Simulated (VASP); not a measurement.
# GaP (F-43m) in VASP: further runs

Runs on GaP. Level: PBE. Tasks: single point.

Everything below comes from runs of VASP 6.6.1. Logs are shortened: lines on timing, memory, paths and dates and some standing lists are left out, and cuts for length are marked.

## Step 1: The cell of the first run

Symmetry: F-43m, No. 216, cubic system. The conventional cell has a = 5.451 Å, b = 5.451 Å, c = 5.451 Å, α = 90.00°, β = 90.00°, γ = 90.00°. Ga (site symmetry -43m) has 4 P at 2.36 Å within 3.1 Å. P (site symmetry -43m) has 4 Ga at 2.36 Å within 3.1 Å.

## Step 2: Single point, PBE

INCAR

```
SYSTEM = GaP
ALGO = Normal ; EDIFF = 1E-6
ENCUT = 500 ; GGA = PE
GGA_COMPAT = .FALSE. ; ISIF = 2
ISMEAR = 0 ; LASPH = .TRUE.
LCHARG = .FALSE. ; LREAL = .FALSE.
LWAVE = .FALSE. ; NBANDS = 16
NELM = 120 ; PREC = Accurate
SIGMA = 0.01
```

KPOINTS

```
k-points
0
G
  8 8 8
  0 0 0
```

POSCAR

```
GaP
1.0
    0.0000000000      2.7254521083      2.7254521083
    2.7254521083      0.0000000000      2.7254521083
    2.7254521083      2.7254521083      0.0000000000
Ga P
1 1
Direct
    0.0000000000      0.0000000000      0.0000000000
    0.2500000000      0.2500000000      0.2500000000
```

Potentials or basis: VASP PAW PBE potentials, release 64 (Ga_d, P).

Command:

```bash
$ cat potpaw_PBE.64/Ga_d/POTCAR potpaw_PBE.64/P/POTCAR > POTCAR
$ mpirun -np 1 vasp_std > vasp.out
```

OUTCAR:

```text
SYSTEM = GaP
   EDIFF = 1E-6
   ENCUT = 500
   GGA = PE
   ISIF = 2
   ISMEAR = 0
   LASPH = .TRUE.
   LREAL = .FALSE.
   NELM = 120
   PREC = Accurate

 ion  position               nearest neighbor table
   1  0.000  0.000  0.000-   2 2.36   2 2.36   2 2.36   2 2.36
   2  0.250  0.250  0.250-   1 2.36   1 2.36   1 2.36   1 2.36

  LATTYP: Found a face centered cubic cell.
 ALAT       =     5.4509042166

  Lattice vectors:

 A1 = (   0.0000000000,   2.7254521083,   2.7254521083)
 A2 = (   2.7254521083,   0.0000000000,   2.7254521083)
 A3 = (   2.7254521083,   2.7254521083,   0.0000000000)

Analysis of symmetry for initial positions (statically):
=====================================================================
 Subroutine PRICEL returns:
 Original cell was already a primitive cell.

 Routine SETGRP: Setting up the symmetry group for a
 face centered cubic supercell.

 Subroutine GETGRP returns: Found 24 space group operations
 (whereof 24 operations were pure point group operations)
 out of a pool of 48 trial point group operations.

The static configuration has the point symmetry T_d .

Analysis of symmetry for dynamics (positions and initial velocities):
=====================================================================
 Subroutine PRICEL returns:
 Original cell was already a primitive cell.

 Routine SETGRP: Setting up the symmetry group for a
 face centered cubic supercell.

 Subroutine GETGRP returns: Found 24 space group operations
 (whereof 24 operations were pure point group operations)
 out of a pool of 48 trial point group operations.

The dynamic configuration has the point symmetry T_d .

 Subroutine INISYM returns: Found 24 space group operations
 (whereof 24 operations are pure point group operations),
 and found     1 'primitive' translations

----------------------------------------------------------------------------------------

                                     Primitive cell

  volume of cell :      40.4898

  direct lattice vectors                    reciprocal lattice vectors
     0.000000000  2.725452108  2.725452108    -0.183455801  0.183455801  0.183455801
     2.725452108  0.000000000  2.725452108     0.183455801 -0.183455801  0.183455801
     2.725452108  2.725452108  0.000000000     0.183455801  0.183455801 -0.183455801

  length of vectors
     3.854371335  3.854371335  3.854371335     0.317754769  0.317754769  0.317754769

  position of ions in fractional coordinates (direct lattice)
     0.000000000  0.000000000  0.000000000
     0.250000000  0.250000000  0.250000000

  ion indices of the primitive-cell ions
   primitive index   ion index
                 1           1
                 2           2

----------------------------------------------------------------------------------------

 KPOINTS: k-points

Automatic generation of k-mesh.
 Grid dimensions read from file:
 generate k-points for:    8    8    8

 Generating k-lattice:

  Cartesian coordinates                     Fractional coordinates (reciprocal lattice)
    -0.022931975  0.022931975  0.022931975     0.125000000  0.000000000  0.000000000
     0.022931975 -0.022931975  0.022931975     0.000000000  0.125000000  0.000000000
     0.022931975  0.022931975 -0.022931975     0.000000000  0.000000000  0.125000000

  Length of vectors
     0.039719346  0.039719346  0.039719346

  Shift w.r.t. Gamma in fractional coordinates (k-lattice)
     0.000000000  0.000000000  0.000000000

 Subroutine IBZKPT returns following result:
 ===========================================

 Found     29 irreducible k-points:

 Following reciprocal coordinates:
            Coordinates               Weight
  0.000000  0.000000  0.000000      1.000000
  0.125000  0.000000  0.000000      8.000000
  0.250000  0.000000  0.000000      8.000000
  0.375000  0.000000  0.000000      8.000000
  0.500000  0.000000  0.000000      4.000000
  0.125000  0.125000  0.000000      6.000000
[... 16 lines left out ...]
  0.500000  0.250000  0.125000     48.000000
 -0.375000  0.250000  0.125000     24.000000
 [... further k-points ...]
   k-points           NKPTS =     29   k-points in BZ     NKDIM =     29   number of bands    NBANDS=     16
   number of dos      NEDOS =    301   number of ions     NIONS =      2
   total plane-waves  NPLWV =  21952
   dimension x,y,z NGX =    28 NGY =   28 NGZ =   28
   dimension x,y,z NGXF=    56 NGYF=   56 NGZF=   56
   ions per type =               1   1
   NGX,Y,Z   is equivalent  to a cutoff of  12.08, 12.08, 12.08 a.u.
   NGXF,Y,Z  is equivalent  to a cutoff of  24.15, 24.15, 24.15 a.u.
 SYSTEM =  GaP
   PREC   = accura    normal or accurate (medium, high low for compatibility)
   ISTART =      0    job   : 0-new  1-cont  2-samecut
   ICHARG =      2    charge: 1-file 2-atom 10-const
   ISPIN  =      1    spin polarized calculation?
   LNONCOLLINEAR =      F non collinear calculations
   LSORBIT =      F    spin-orbit coupling
   LASPH  =      T    aspherical Exc in radial PAW
   ENCUT  =  500.0 eV  36.75 Ry    6.06 a.u.   7.03  7.03  7.03*2*pi/ulx,y,z
   NELM   =    120;   NELMIN=  2; NELMDL= -5     # of ELM steps
   EDIFF  = 0.1E-05   stopping-criterion for ELM
   LREAL  =      F    real-space projection
   EDIFFG = 0.1E-04   stopping-criterion for IOM
   NSW    =      0    number of steps for IOM
   IBRION =     -1    ionic relax: 0-MD 1-quasi-New 2-CG
   NFREE  =      0    steps in history (QN), initial steepest desc. (CG)
   ISIF   =      2    stress and relaxation
   ISYM   =      2    0-nonsym 1-usesym 2-fastsym
   POTIM  = 0.5000    time-step for ionic-motion
   TEBEG  =    0.0;   TEEND  =   0.0 temperature during run
   PSTRESS=    0.0 pullay stress
   NELECT =      18.0000    total number of electrons
   NUPDOWN=      -1.0000    fix difference up-down
   EMIN   =  10.00;   EMAX   =-10.00  energy-range for DOS
   EFERMI =   0.00;   METHOD = LEGACY
   ISMEAR =     0;   SIGMA  =   0.01  broadening in eV -4-tet -1-fermi 0-gaus
   EFERMI_NEDOS =   21; number of points for ismear=-14 and -15
   IALGO  =     38    algorithm
   IMIX   =      4    mixing-type and parameters
     AMIX     =   0.40;   BMIX     =  1.00
     AMIX_MAG =   1.60;   BMIX_MAG =  1.00
  volume/ion in A,a.u.               =      20.24       136.62
  Fermi-wavevector in a.u.,A,eV,Ry     =   1.249445  2.361109 21.240226  1.561113
  Thomas-Fermi vector in A             =   2.383485
   LORBIT       =      0    0 simple, 1 ext, 2 COOP (PROOUT), +10 PAW based schemes
   GGA     = PE    functional components
   LHFCALC =     F    Hartree Fock is set to
   AEXX    =    0.0000 exact exchange contribution
   IVDW    =     0    specifies the selected vdW correction
   LEPSILON=     F    determine dielectric tensor
   LRPA    =     F    only Hartree local field effects (RPA)
 non-spin polarized calculation
 Gauss-broadening in eV      SIGMA  =   0.01
  energy-cutoff  :      500.00
  volume of cell :       40.49
 maximum number of plane-waves:      1056
   NGX = 13   NGY = 13   NGZ = 13

 number of electron      18.0000016 magnetization

 Free energy of the ion-electron system (eV)
  ---------------------------------------------------
  ext. energy  EPLUGINS =         0.00000000
  ---------------------------------------------------
  free energy    TOTEN  =        -9.11614998 eV

  energy without entropy =       -9.11614998  energy(sigma->0) =       -9.11614998

 E-fermi :   4.7721     XC(G=0):  -9.8320

 val. band max:        4.6500378238   @ k =   0.0000   0.0000   0.0000
 cond. band min:       6.2921464680   @ k =   0.3750   0.3750   0.0000
 fundamental gap:      1.6421086442
 Fermi energy:         4.7721118181

 k-point     1 :       0.0000    0.0000    0.0000
  band No.  band energies     occupation
      1      -9.9005      2.00000
      2      -9.9005      2.00000
      3      -9.9005      2.00000
      4      -9.8008      2.00000
      5      -9.8008      2.00000
      6      -7.8401      2.00000
[... 8 lines left out ...]
     15      14.4372      0.00000
     16      14.4372      0.00000

 k-point     2 :       0.1250    0.0000    0.0000
  band No.  band energies     occupation
      1      -9.9142      2.00000
      2      -9.8958      2.00000
      3      -9.8958      2.00000
      4      -9.8009      2.00000
      5      -9.8009      2.00000
      6      -7.6377      2.00000
[... 8 lines left out ...]
     15      13.8148      0.00000
     16      14.3511      0.00000

 k-point     3 :       0.2500    0.0000    0.0000
  band No.  band energies     occupation
      1      -9.9443      2.00000
      2      -9.8858      2.00000
      3      -9.8858      2.00000
      4      -9.7996      2.00000
      5      -9.7996      2.00000
      6      -7.0644      2.00000
[... 8 lines left out ...]
     15      13.6322      0.00000
     16      14.5783      0.00000

 k-point     4 :       0.3750    0.0000    0.0000
  band No.  band energies     occupation
      1      -9.9714      2.00000
      2      -9.8781      2.00000
      3      -9.8781      2.00000
      4      -9.7958      2.00000
      5      -9.7958      2.00000
      6      -6.2648      2.00000
[... 8 lines left out ...]
     15      14.8290      0.00000
     16      14.8290      0.00000

 k-point     5 :       0.5000    0.0000    0.0000
  band No.  band energies     occupation
      1      -9.9820      2.00000
      2      -9.8757      2.00000
      3      -9.8757      2.00000
      4      -9.7935      2.00000
      5      -9.7935      2.00000
      6      -5.7748      2.00000
[... 8 lines left out ...]
     15      16.3366      0.00000
     16      16.3366      0.00000

 k-point     6 :       0.1250    0.1250    0.0000
  band No.  band energies     occupation
      1      -9.9229      2.00000
      2      -9.8913      2.00000
      3      -9.8913      2.00000
      4      -9.8049      2.00000
      5      -9.7977      2.00000
      6      -7.5706      2.00000
[... 8 lines left out ...]
     15      14.6816      0.00000
     16      14.7179      0.00000

 k-point     7 :       0.2500    0.1250    0.0000
  band No.  band energies     occupation
      1      -9.9467      2.00000
      2      -9.8828      2.00000
      3      -9.8808      2.00000
      4      -9.8080      2.00000
      5      -9.7947      2.00000
      6      -7.1197      2.00000
[... 8 lines left out ...]
     15      14.6774      0.00000
     16      15.7876      0.00000

 k-point     8 :       0.3750    0.1250    0.0000
  band No.  band energies     occupation
      1      -9.9704      2.00000
      2      -9.8762      2.00000
      3      -9.8721      2.00000
      4      -9.8062      2.00000
      5      -9.7919      2.00000
      6      -6.3774      2.00000
[... 8 lines left out ...]
     15      15.4977      0.00000
     16      15.5373      0.00000

 k-point     9 :       0.5000    0.1250    0.0000
  band No.  band energies     occupation
      1      -9.9833      2.00000
      2      -9.8733      2.00000
      3      -9.8691      2.00000
      4      -9.8003      2.00000
      5      -9.7922      2.00000
      6      -5.6959      2.00000
[... 8 lines left out ...]
     15      16.3392      0.00000
     16      16.6066      0.00000
[... 172 lines left out ...]
 k-point    19 :       0.5000    0.3750    0.0000
  band No.  band energies     occupation
      1     -10.0101      2.00000
      2      -9.8448      2.00000
      3      -9.8403      2.00000
      4      -9.8294      2.00000
      5      -9.7823      2.00000
      6      -5.0919      2.00000
[... 8 lines left out ...]
     15      16.6670      0.00000
     16      17.8770      0.00000

 k-point    20 :      -0.3750    0.3750    0.0000
  band No.  band energies     occupation
      1     -10.0021      2.00000
      2      -9.8547      2.00000
      3      -9.8443      2.00000
      4      -9.8200      2.00000
      5      -9.7886      2.00000
      6      -4.9114      2.00000
[... 8 lines left out ...]
     15      15.0618      0.00000
     16      19.3483      0.00000

 k-point    21 :       0.5000    0.5000    0.0000
  band No.  band energies     occupation
      1     -10.0180      2.00000
      2      -9.8365      2.00000
      3      -9.8353      2.00000
      4      -9.8353      2.00000
      5      -9.7791      2.00000
      6      -4.8758      2.00000
[... 8 lines left out ...]
     15      17.0479      0.00000
     16      17.6477      0.00000

 k-point    22 :       0.3750    0.2500    0.1250
  band No.  band energies     occupation
      1      -9.9675      2.00000
      2      -9.8738      2.00000
      3      -9.8699      2.00000
      4      -9.8116      2.00000
      5      -9.7918      2.00000
      6      -6.5767      2.00000
[... 8 lines left out ...]
     15      15.7709      0.00000
     16      17.0720      0.00000

 k-point    23 :       0.5000    0.2500    0.1250
  band No.  band energies     occupation
      1      -9.9829      2.00000
      2      -9.8701      2.00000
      3      -9.8608      2.00000
      4      -9.8095      2.00000
      5      -9.7919      2.00000
      6      -5.8236      2.00000
[... 8 lines left out ...]
     15      16.1931      0.00000
     16      17.4837      0.00000

 k-point    24 :      -0.3750    0.2500    0.1250
  band No.  band energies     occupation
      1      -9.9885      2.00000
      2      -9.8696      2.00000
      3      -9.8575      2.00000
      4      -9.8059      2.00000
      5      -9.7935      2.00000
      6      -5.3691      2.00000
[... 8 lines left out ...]
     15      16.6543      0.00000
     16      17.1585      0.00000

 [... further k-points ...]

------------------------ aborting loop because EDIFF is reached ----------------------------------------

  FORCE on cell =-STRESS in cart. coord.  units (eV):
  Direction    XX          YY          ZZ          XY          YZ          ZX
  --------------------------------------------------------------------------------------
  -------------------------------------------------------------------------------------
  Total        0.6047621      0.6047621      0.6047621     -0.0000000      0.0000000     -0.0000000
  in kB       23.9303734     23.9303734     23.9303734     -0.0000000      0.0000000     -0.0000000
  external PRESSURE =      23.9303734 kB  Pullay stress =       0.0000000 kB

 VOLUME and BASIS-vectors are now :
 -----------------------------------------------------------------------------
  energy-cutoff  :      500.00
  volume of cell :       40.49
      direct lattice vectors                 reciprocal lattice vectors
     0.000000000  2.725452108  2.725452108    -0.183455801  0.183455801  0.183455801
     2.725452108  0.000000000  2.725452108     0.183455801 -0.183455801  0.183455801
     2.725452108  2.725452108  0.000000000     0.183455801  0.183455801 -0.183455801

 POSITION                                       TOTAL-FORCE (eV/Angst)
 -----------------------------------------------------------------------------------
      0.00000      0.00000      0.00000        -0.000000     -0.000000      0.000000
      1.36273      1.36273      1.36273         0.000000      0.000000     -0.000000
 -----------------------------------------------------------------------------------
    total drift:                                0.000001      0.000001      0.000001

  FREE ENERGIE OF THE ION-ELECTRON SYSTEM (eV)
  ---------------------------------------------------
  free  energy   TOTEN  =        -9.1161499835 eV

  energy  without entropy=       -9.1161499835  energy(sigma->0) =       -9.11614998
```

Wall time 21 s (1 thread of Intel Xeon 8481C, shared host); peak memory 0.16 GiB.

Results:

- Free energy: -9.1161 eV
- Pressure: 2.4 GPa
- Band gap on the k mesh: 1.64 eV (least direct gap 1.82 eV)

A k mesh can miss the band edges.

(Continued in part 2 of 2.)
